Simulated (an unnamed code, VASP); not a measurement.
# One calculation of ZrO2, two programs

```
Zr O
1.0
     3.66448    0.00000    0.00000
     0.00000    3.60145    0.00000
     0.00000    0.00000    5.22811
Zr O
2 4
Direct
  0.00000 0.00000 0.00000
  0.50000 0.50000 0.50000
  0.00000 0.50000 0.19678
  0.00000 0.50000 0.69678
  0.50000 0.00000 0.30322
  0.50000 0.00000 0.80322
```

Change from the starting cell: strain +0.0175 x Voigt [1, 0, 0, 0, 0, 0], atoms carried along.

Alike in both runs: task single point; functional r2SCAN; k mesh 6 × 6 × 6; occupations gaussian, width 0.05 eV; no spin polarisation.

|  | VASP | unnamed code |
| --- | --- | --- |
| version | VASP 6.6.1 | unnamed code |
| potentials or method | VASP PAW PBE potentials, release 64 (Zr_sv, O) | scalar-relativistic, plane waves, PAW |
| plane-wave cutoff (eV) | 660 | 500 |
| valence electrons in the cell | 48 | 48 |

```csv
,VASP,unnamed code,unnamed code less VASP
gap on the k mesh at the Fermi level (eV),4.45,4.47,+0.012
least direct gap on the mesh (eV),4.58,4.59,+0.013
pressure (GPa),-4.2,-4.3,-0.06
"traceless stress, the component that is largest in VASP (GPa)",-3.13,-3.11,+0.014
rms of the force components (eV/Å),0.120,0.120,-0.0001
```

VASP's potentials were made for PBE, not for r2SCAN. Atom by atom the forces differ by 0.010 eV/Å (rms over components).

Time and hardware:

- unnamed code: 46 s of wall time on 1 thread of an Intel Xeon at 2.5 GHz (Skylake/Cascade Lake), started by `dft run input.yaml --threads 1 --pin off --max-ram 2560MiB --backend cpu --events-out ev --progress --plain --runs-dir out`.

Each run was timed once on a host shared with other jobs, which can slow it. A run may also have computed things that aren't shown. The unnamed code was a development build.
